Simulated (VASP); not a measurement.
# BaAlGaH: single point with slater exchange, lyp correlation

BaAlGaH:

```xyz
4
Lattice="2.1517 3.6732 -0.0653 -2.2103 3.7070 -0.0657 0.0004 -0.0908 5.2749" Properties=species:S:1:pos:R:3 pbc="T T T"
Ba    0.0491    7.1913   -0.0981
Al   -0.0640    4.9415    2.8842
Ga   -0.0913    2.5086    2.4759
H    -0.1433    4.8569    4.5447
```

```
Program                 : VASP 6.6.1
Task                    : single point
Functional              : slater exchange, lyp correlation
Potentials or basis     : VASP PAW PBE potentials, release 64 (Ba_sv, Al, Ga_d, H)
Cutoff                  : 400 eV
k mesh                  : 5 × 5 × 4
Occupations             : fermi-dirac, width 0.0124 eV
Spin                    : no spin polarisation
Dipole correction       : no
k mesh for the DOS      : 8 × 8 × 6
Occupations for the DOS : tetrahedron
Further INCAR settings  : ALGO = Normal; EDIFF = 1e-06
```

* Valence electrons inside the program's atomic spheres: Ba 7.96; Al 0.82; Ga 11.70; H 0.55

Levels at points of the mesh, in eV from the Fermi level:
| k point | band 11 | band 12 | band 13 | band 14 | band 15 | band 16 | band 17 |
| --- | --- | --- | --- | --- | --- | --- | --- |
| (0.00, 0.00, 0.00) | -4.11 | -0.28 | 0.36 | 0.43 | 1.73 | 3.37 | 3.89 |
| (0.50, 0.00, 0.00) | -5.49 | -2.88 | -0.57 | 0.15 | 1.44 | 2.45 | 3.45 |
| (0.00, 0.50, 0.00) | -5.45 | -2.94 | -0.54 | -0.09 | 1.65 | 2.69 | 3.43 |
| (0.50, 0.50, 0.00) | -5.64 | -2.64 | -0.45 | 0.02 | 1.06 | 2.53 | 3.19 |
| (0.00, 0.00, 0.50) | -5.12 | 0.19 | 0.87 | 0.93 | 1.95 | 2.06 | 2.77 |
| (0.50, 0.00, 0.50) | -4.78 | -2.90 | -0.83 | -0.29 | 2.14 | 3.29 | 3.99 |
| (0.00, 0.50, 0.50) | -4.85 | -3.04 | -0.80 | -0.11 | 2.25 | 3.20 | 4.26 |
| (0.50, 0.50, 0.50) | -5.06 | -2.77 | -0.98 | -0.33 | 2.24 | 3.32 | 4.11 |

Wall time 4.5 min on 1 thread of Intel Xeon 8259CL, with other jobs on the host, peak memory 0.36 GiB.

Caveat: spin-orbit coupling is left out, which moves the levels of the heavy elements.
